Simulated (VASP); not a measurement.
# Sc7VN8 (Fm-3m) in VASP: a series of runs

Sc7VN8 is run at these levels: PBEsol; tasks: single point.

All numbers are computed with VASP 6.6.1; they aren't measurements. Logs are shortened: lines on timing, memory, paths and dates and some standing lists are left out, and cuts for length are marked.

### Step 1. The cell of the first run

The structure is cubic, space group Fm-3m (No. 225). The conventional cell has a = 8.808 Å, b = 8.808 Å, c = 8.808 Å, α = 90.00°, β = 90.00°, γ = 90.00°. Sc (site symmetry m-3m) has 6 N at 2.27 Å and 12 Sc at 3.11 Å within 3.2 Å. Sc (site symmetry mmm) has 6 N at 2.20 Å within 2.9 Å. V (site symmetry m-3m) has 6 N at 2.13 Å within 2.8 Å. N (site symmetry -43m) has 6 Sc at 2.20 Å within 2.9 Å. N (site symmetry 4mm) has 1 V at 2.13 Å and 5 Sc at 2.20 to 2.27 Å within 2.8 Å.

### Step 2. Single point, PBEsol

INCAR

```
SYSTEM = Sc7VN8
  PREC = Accurate
  ENCUT = 520
  EDIFF = 1E-6
  ISMEAR = 0
  SIGMA = 0.1
  LREAL = Auto
  LASPH = .True.
  NELM = 100
  ALGO = Normal
  ISIF = 2
  LWAVE = .False.
  LCHARG = .True.
  GGA = PS
  LELF = .True.
  LVHAR = .True.
  NBANDS = 79
```

KPOINTS

```
Automatic mesh
0
Gamma
  8 8 8
  0 0 0
```

POSCAR

```
Sc7VN8
1.0
   -4.4040509606      4.4040509606      0.0000000000
   -4.4040509606      0.0000000000      4.4040509606
    0.0000000000      4.4040509606      4.4040509606
Sc V N
7 1 8
Direct
    0.0000000000      0.0000000000      0.0000000000
    0.5000000000      0.0000000000      0.0000000000
    0.0000000000      0.5000000000      0.0000000000
    0.0000000000      0.0000000000      0.5000000000
    0.5000000000      0.5000000000      0.0000000000
    0.5000000000      0.0000000000      0.5000000000
    0.0000000000      0.5000000000      0.5000000000
    0.5000000000      0.5000000000      0.5000000000
    0.7500000000      0.7500000000      0.7500000000
    0.2578306939      0.7421693061      0.7421693061
    0.7421693061      0.2578306939      0.7421693061
    0.7421693061      0.7421693061      0.2578306939
    0.2578306939      0.2578306939      0.7421693061
    0.2578306939      0.7421693061      0.2578306939
    0.7421693061      0.2578306939      0.2578306939
    0.2500000000      0.2500000000      0.2500000000
```

Potentials or basis: VASP PAW PBE potentials, release 64 (Sc_sv, V_sv, N).

On the command line:

```console
> cat potpaw_PBE.64/Sc_sv/POTCAR potpaw_PBE.64/V_sv/POTCAR potpaw_PBE.64/N/POTCAR > POTCAR
> mpirun -np 1 vasp_std > vasp.out
```

OUTCAR:

```text
SYSTEM = Sc7VN8
   PREC = Accurate
   ENCUT = 520
   EDIFF = 1E-6
   ISMEAR = 0
   LREAL = Auto
   LASPH = .True.
   NELM = 100
   ISIF = 2
   GGA = PS

 ion  position               nearest neighbor table
   1  0.000  0.000  0.000-  10 2.27  11 2.27  12 2.27  13 2.27  14 2.27  15 2.27   2 3.11   3 3.11
                             4 3.11   4 3.11   6 3.11   7 3.11   3 3.11   5 3.11   7 3.11   2 3.11
   2  0.500  0.000  0.000-   9 2.20  16 2.20  12 2.20  13 2.20  14 2.20  11 2.20   1 3.11   5 3.11
                             6 3.11   4 3.11   6 3.11   8 3.11   3 3.11   5 3.11   8 3.11   1 3.11
   3  0.000  0.500  0.000-   9 2.20  16 2.20  12 2.20  13 2.20  15 2.20  10 2.20   1 3.11   5 3.11
                             7 3.11   4 3.11   7 3.11   8 3.11   1 3.11   2 3.11   4 3.11   2 3.11
   4  0.000  0.000  0.500-   9 2.20  16 2.20  11 2.20  14 2.20  15 2.20  10 2.20   1 3.11   6 3.11
                             7 3.11   1 3.11   2 3.11   3 3.11   3 3.11   7 3.11   8 3.11   2 3.11
   5  0.500  0.500  0.000-   9 2.20  16 2.20  11 2.20  14 2.20  15 2.20  10 2.20   2 3.11   3 3.11
                             8 3.11   6 3.11   7 3.11   8 3.11   1 3.11   2 3.11   6 3.11   1 3.11
   6  0.500  0.000  0.500-   9 2.20  16 2.20  12 2.20  13 2.20  15 2.20  10 2.20   2 3.11   4 3.11
                             8 3.11   1 3.11   2 3.11   5 3.11   5 3.11   7 3.11   8 3.11   1 3.11
   7  0.000  0.500  0.500-   9 2.20  16 2.20  12 2.20  13 2.20  14 2.20  11 2.20   3 3.11   4 3.11
                             8 3.11   1 3.11   3 3.11   5 3.11   1 3.11   4 3.11   6 3.11   5 3.11
   8  0.500  0.500  0.500-  10 2.13  11 2.13  12 2.13  13 2.13  14 2.13  15 2.13   5 3.11   6 3.11
                             7 3.11   2 3.11   3 3.11   5 3.11   2 3.11   4 3.11   6 3.11   3 3.11
   9  0.750  0.750  0.750-   2 2.20   3 2.20   4 2.20   5 2.20   6 2.20   7 2.20
  10  0.258  0.742  0.742-   8 2.13   4 2.20   5 2.20   6 2.20   3 2.20   1 2.27
  11  0.742  0.258  0.742-   8 2.13   4 2.20   5 2.20   7 2.20   2 2.20   1 2.27
  12  0.742  0.742  0.258-   8 2.13   3 2.20   6 2.20   7 2.20   2 2.20   1 2.27
  13  0.258  0.258  0.742-   8 2.13   3 2.20   6 2.20   7 2.20   2 2.20   1 2.27
  14  0.258  0.742  0.258-   8 2.13   4 2.20   5 2.20   7 2.20   2 2.20   1 2.27
  15  0.742  0.258  0.258-   8 2.13   4 2.20   5 2.20   6 2.20   3 2.20   1 2.27
  16  0.250  0.250  0.250-   2 2.20   3 2.20   4 2.20   5 2.20   6 2.20   7 2.20

  LATTYP: Found a face centered cubic cell.
 ALAT       =     8.8081019212

  Lattice vectors:

 A1 = (  -4.4040509606,   4.4040509606,   0.0000000000)
 A2 = (  -4.4040509606,   0.0000000000,   4.4040509606)
 A3 = (   0.0000000000,   4.4040509606,   4.4040509606)

Analysis of symmetry for initial positions (statically):
=====================================================================
 Subroutine PRICEL returns:
 Original cell was already a primitive cell.

 Routine SETGRP: Setting up the symmetry group for a
 face centered cubic supercell.

 Subroutine GETGRP returns: Found 48 space group operations
 (whereof 48 operations were pure point group operations)
 out of a pool of 48 trial point group operations.

The static configuration has the point symmetry O_h .

Analysis of symmetry for dynamics (positions and initial velocities):
=====================================================================
 Subroutine PRICEL returns:
 Original cell was already a primitive cell.

 Routine SETGRP: Setting up the symmetry group for a
 face centered cubic supercell.

 Subroutine GETGRP returns: Found 48 space group operations
 (whereof 48 operations were pure point group operations)
 out of a pool of 48 trial point group operations.

The dynamic configuration has the point symmetry O_h .

 Subroutine INISYM returns: Found 48 space group operations
 (whereof 48 operations are pure point group operations),
 and found     1 'primitive' translations

----------------------------------------------------------------------------------------

                                     Primitive cell

  volume of cell :     170.8390

  direct lattice vectors                    reciprocal lattice vectors
    -4.404050961  4.404050961  0.000000000    -0.113531838  0.113531838 -0.113531838
    -4.404050961  0.000000000  4.404050961    -0.113531838 -0.113531838  0.113531838
     0.000000000  4.404050961  4.404050961     0.113531838  0.113531838  0.113531838

  length of vectors
     6.228268598  6.228268598  6.228268598     0.196642912  0.196642912  0.196642912

  position of ions in fractional coordinates (direct lattice)
     0.000000000  0.000000000  0.000000000
     0.500000000  0.000000000  0.000000000
     0.000000000  0.500000000  0.000000000
     0.000000000  0.000000000  0.500000000
     0.500000000  0.500000000  0.000000000
     0.500000000  0.000000000  0.500000000
[... 8 lines left out ...]
     0.742169306  0.257830694  0.257830694
     0.250000000  0.250000000  0.250000000

  ion indices of the primitive-cell ions
   primitive index   ion index
                 1           1
                 2           2
                 3           3
                 4           4
                 5           5
                 6           6
[... 8 lines left out ...]
                15          15
                16          16

----------------------------------------------------------------------------------------

 KPOINTS: Automatic mesh

Automatic generation of k-mesh.
 Grid dimensions read from file:
 generate k-points for:    8    8    8

 Generating k-lattice:

  Cartesian coordinates                     Fractional coordinates (reciprocal lattice)
    -0.014191480  0.014191480 -0.014191480     0.125000000  0.000000000  0.000000000
    -0.014191480 -0.014191480  0.014191480     0.000000000  0.125000000  0.000000000
     0.014191480  0.014191480  0.014191480     0.000000000  0.000000000  0.125000000

  Length of vectors
     0.024580364  0.024580364  0.024580364

  Shift w.r.t. Gamma in fractional coordinates (k-lattice)
     0.000000000  0.000000000  0.000000000

 Subroutine IBZKPT returns following result:
 ===========================================

 Found     29 irreducible k-points:

 Following reciprocal coordinates:
            Coordinates               Weight
  0.000000  0.000000  0.000000      1.000000
  0.125000  0.000000  0.000000      8.000000
  0.250000  0.000000  0.000000      8.000000
  0.375000  0.000000  0.000000      8.000000
  0.500000  0.000000  0.000000      4.000000
  0.125000  0.125000  0.000000      6.000000
[... 16 lines left out ...]
  0.500000  0.250000  0.125000     48.000000
 -0.375000  0.250000  0.125000     24.000000
 [... further k-points ...]
   k-points           NKPTS =     29   k-points in BZ     NKDIM =     29   number of bands    NBANDS=     79
   number of dos      NEDOS =    301   number of ions     NIONS =     16
   total plane-waves  NPLWV = 110592
   dimension x,y,z NGX =    48 NGY =   48 NGZ =   48
   dimension x,y,z NGXF=    96 NGYF=   96 NGZF=   96
   ions per type =               7   1   8
   NGX,Y,Z   is equivalent  to a cutoff of  12.81, 12.81, 12.81 a.u.
   NGXF,Y,Z  is equivalent  to a cutoff of  25.62, 25.62, 25.62 a.u.
 SYSTEM =  Sc7VN8
   PREC   = accura    normal or accurate (medium, high low for compatibility)
   ISTART =      0    job   : 0-new  1-cont  2-samecut
   ICHARG =      2    charge: 1-file 2-atom 10-const
   ISPIN  =      1    spin polarized calculation?
   LNONCOLLINEAR =      F non collinear calculations
   LSORBIT =      F    spin-orbit coupling
   LASPH  =      T    aspherical Exc in radial PAW
   ENCUT  =  520.0 eV  38.22 Ry    6.18 a.u.  11.58 11.58 11.58*2*pi/ulx,y,z
   NELM   =    100;   NELMIN=  2; NELMDL= -5     # of ELM steps
   EDIFF  = 0.1E-05   stopping-criterion for ELM
   LREAL  =      T    real-space projection
   EDIFFG = 0.1E-04   stopping-criterion for IOM
   NSW    =      0    number of steps for IOM
   IBRION =     -1    ionic relax: 0-MD 1-quasi-New 2-CG
   NFREE  =      0    steps in history (QN), initial steepest desc. (CG)
   ISIF   =      2    stress and relaxation
   ISYM   =      2    0-nonsym 1-usesym 2-fastsym
   POTIM  = 0.5000    time-step for ionic-motion
   TEBEG  =    0.0;   TEEND  =   0.0 temperature during run
   PSTRESS=    0.0 pullay stress
   NELECT =     130.0000    total number of electrons
   NUPDOWN=      -1.0000    fix difference up-down
   EMIN   =  10.00;   EMAX   =-10.00  energy-range for DOS
   EFERMI =   0.00;   METHOD = LEGACY
   ISMEAR =     0;   SIGMA  =   0.10  broadening in eV -4-tet -1-fermi 0-gaus
   EFERMI_NEDOS =   21; number of points for ismear=-14 and -15
   IALGO  =     38    algorithm
   IMIX   =      4    mixing-type and parameters
     AMIX     =   0.40;   BMIX     =  1.00
     AMIX_MAG =   1.60;   BMIX_MAG =  1.00
  volume/ion in A,a.u.               =      10.68        72.05
  Fermi-wavevector in a.u.,A,eV,Ry     =   1.494607  2.824397 30.393367  2.233849
  Thomas-Fermi vector in A             =   2.606858
   LORBIT       =      0    0 simple, 1 ext, 2 COOP (PROOUT), +10 PAW based schemes
   GGA     = PS    functional components
   LHFCALC =     F    Hartree Fock is set to
   AEXX    =    0.0000 exact exchange contribution
   IVDW    =     0    specifies the selected vdW correction
   LEPSILON=     F    determine dielectric tensor
   LRPA    =     F    only Hartree local field effects (RPA)
 non-spin polarized calculation
 Gauss-broadening in eV      SIGMA  =   0.10
  energy-cutoff  :      520.00
  volume of cell :      170.84
 maximum number of plane-waves:      4645
 NGX is ok and might be reduce to    48
   NGX = 23   NGY = 23   NGZ = 23

 number of electron     129.9999992 magnetization

 Free energy of the ion-electron system (eV)
  ---------------------------------------------------
  ext. energy  EPLUGINS =         0.00000000
  ---------------------------------------------------
  free energy    TOTEN  =      -155.66978023 eV

  energy without entropy =     -155.65483603  energy(sigma->0) =     -155.66230813

 E-fermi :   7.0140     XC(G=0): -12.5023

 val. band max:        6.9755105466   @ k =  -0.3750   0.3750   0.1250
 cond. band min:       7.0439012734   @ k =  -0.2500   0.1250   0.0000
 fundamental gap:      0.0683907268
 Fermi energy:         7.0140477947

 k-point     1 :       0.0000    0.0000    0.0000
  band No.  band energies     occupation
      1     -58.1608      2.00000
      2     -41.7780      2.00000
      3     -41.3645      2.00000
      4     -41.2824      2.00000
      5     -41.2824      2.00000
      6     -41.2824      2.00000
[... 69 lines left out ...]
     76      10.7058      0.00000
     77      10.7058      0.00000

 k-point     2 :       0.1250    0.0000    0.0000
  band No.  band energies     occupation
      1     -58.1608      2.00000
      2     -41.7775      2.00000
      3     -41.3617      2.00000
      4     -41.2858      2.00000
      5     -41.2809      2.00000
      6     -41.2809      2.00000
[... 69 lines left out ...]
     76      10.8725      0.00000
     77      10.8726      0.00000
[... 1678 lines left out ...]
     76       9.8705      0.00000
     77      10.3322      0.00000

 k-point    24 :      -0.3750    0.2500    0.1250
  band No.  band energies     occupation
      1     -58.1608      2.00000
      2     -41.7741      2.00000
      3     -41.3217      2.00000
      4     -41.3199      2.00000
      5     -41.2743      2.00000
      6     -41.2737      2.00000
[... 69 lines left out ...]
     76      10.0901      0.00000
     77      10.1483      0.00000

 [... further k-points ...]

 [bands above 77 left out]

------------------------ aborting loop because EDIFF is reached ----------------------------------------

  FORCE on cell =-STRESS in cart. coord.  units (eV):
  Direction    XX          YY          ZZ          XY          YZ          ZX
  --------------------------------------------------------------------------------------
  -------------------------------------------------------------------------------------
  Total        1.0732100      1.0732100      1.0732100      0.0000000      0.0000000      0.0000000
  in kB       10.0648728     10.0648728     10.0648728      0.0000000      0.0000000      0.0000000
  external PRESSURE =      10.0648728 kB  Pullay stress =       0.0000000 kB

 VOLUME and BASIS-vectors are now :
 -----------------------------------------------------------------------------
  energy-cutoff  :      520.00
  volume of cell :      170.84
      direct lattice vectors                 reciprocal lattice vectors
    -4.404050961  4.404050961  0.000000000    -0.113531838  0.113531838 -0.113531838
    -4.404050961  0.000000000  4.404050961    -0.113531838 -0.113531838  0.113531838
     0.000000000  4.404050961  4.404050961     0.113531838  0.113531838  0.113531838

 POSITION                                       TOTAL-FORCE (eV/Angst)
 -----------------------------------------------------------------------------------
      0.00000      0.00000      0.00000        -0.000000      0.000000      0.000000
     -2.20203      2.20203      0.00000        -0.000000      0.000000      0.000000
     -2.20203      0.00000      2.20203         0.000000      0.000000      0.000000
      0.00000      2.20203      2.20203        -0.000000      0.000000      0.000000
     -4.40405      2.20203      2.20203        -0.000000     -0.000000      0.000000
     -2.20203      4.40405      2.20203        -0.000000     -0.000000      0.000000
[... 8 lines left out ...]
     -4.40405      4.40405      2.27100         0.000000      0.000000      0.011565
     -2.20203      2.20203      2.20203        -0.000000     -0.000000      0.000000
 -----------------------------------------------------------------------------------
    total drift:                               -0.000000      0.000000      0.000000

  FREE ENERGIE OF THE ION-ELECTRON SYSTEM (eV)
  ---------------------------------------------------
  free  energy   TOTEN  =      -155.6697802348 eV

  energy  without entropy=     -155.6548360259  energy(sigma->0) =     -155.66230813
```

Wall time 27 min (1 thread of Intel Xeon Platinum 8259CL at 2.50GHz (Skylake/Cascade Lake), shared host); peak memory 0.47 GiB.

What came out:

```
Free energy            : -155.6698 eV
Pressure               : 1.0 GPa
Largest force          : 0.012 eV/Å
Band gap on the k mesh : zero (bands 65 and 66 overlap by 1.20 eV)
```

Forces on the atoms (eV/Å):
```
Sc   0.000  0.000  0.000
Sc   0.000  0.000  0.000
Sc   0.000  0.000  0.000
Sc   0.000  0.000  0.000
Sc   0.000  0.000  0.000
Sc   0.000  0.000  0.000
Sc   0.000  0.000  0.000
V    0.000  0.000  0.000
N    0.000  0.000  0.000
N    0.000  0.000 -0.012
N    0.000 -0.012  0.000
N    0.012  0.000  0.000
N   -0.012  0.000  0.000
N    0.000  0.012  0.000
N    0.000  0.000  0.012
N    0.000  0.000  0.000
```

Levels at points of the mesh, in eV from the Fermi level:
```tsv
k point	band 61	band 62	band 63	band 64	band 65	band 66	band 67	band 68	band 69	band 70
(0.00, 0.00, 0.00)	-1.79	-1.38	-1.38	-1.38	-0.81	-0.81	-0.81	0.84	0.84	0.84
(0.50, 0.00, 0.00)	-2.70	-2.70	-2.54	-2.54	0.13	0.33	0.33	1.48	1.48	1.63
(0.50, 0.50, 0.00)	-1.87	-1.87	-1.73	-1.73	-0.77	0.22	0.76	0.76	1.97	2.05
```

Caveat: the PAW data sets were made with another functional, which shifts forces and pressure a little; the run has no spin polarisation. With open d or f shells a metallic result of PBEsol can be an artefact of self-interaction; +U or a hybrid may open a gap.

(Continued in part 2 of 2.)
